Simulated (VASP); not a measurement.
Runs of VASP 6.6.1 on Mn. The structure is that of space group P6/mmm (No. 191), or close to it. The cells are those of the table. 

```csv
cell,k mesh,gap on the mesh (eV),pressure (GPa)
"a = 3.978, b = 3.978, c = 2.494 Å, angles 90.0, 90.0, 120.0°, 3 atoms",10 × 10 × 14,none,-9.3
"a = 3.873, b = 3.873, c = 2.428 Å, angles 90.0, 90.0, 120.0°, 3 atoms",10 × 10 × 14,none,11.8
"a = 4.077, b = 4.077, c = 2.556 Å, angles 90.0, 90.0, 120.0°, 3 atoms",10 × 10 × 14,none,(b)
"a = 3.926, b = 3.926, c = 2.461 Å, angles 90.0, 90.0, 120.0°, 3 atoms",10 × 10 × 14,none,0.1
"a = 3.818, b = 3.818, c = 2.394 Å, angles 90.0, 90.0, 120.0°, 3 atoms",10 × 10 × 14,none,(a)
"a = 3.762, b = 3.762, c = 2.359 Å, angles 90.0, 90.0, 120.0°, 3 atoms",10 × 10 × 14,none,44.5
"a = 3.926, b = 3.926, c = 2.461 Å, angles 90.0, 90.0, 120.0°, 3 atoms",12 × 12 × 17,none,0.1
"a = 3.926, b = 3.926, c = 2.461 Å, angles 90.0, 90.0, 120.0°, 3 atoms",9 × 9 × 13,none,0.1
```

Alike in all rows: task single point; level revPBE; potentials or basis VASP PAW PBE potentials, release 64 (Mn_pv); no spin polarisation; cutoff (eV) 520; smearing fermi-dirac 0.1 eV.

Q: Estimate the missing entries.

A: (a) 26.4; (b) -22.9.

Caveats: the PAW data sets were made with another functional, which shifts forces and pressure a little; the run has no spin polarisation.

A gap of «none» marks levels without a gap at the run's occupations.

Timing: 8 timed runs behind this (revPBE single point; inputs of 3 atoms) took 32 to 65 s of wall time each (median 42 s), on one MPI rank of Intel Xeon 6975P-C (Granite Rapids). Launch command: `mpirun -np 1 vasp_std > vasp.out`. The hosts were shared, so the times are rough.
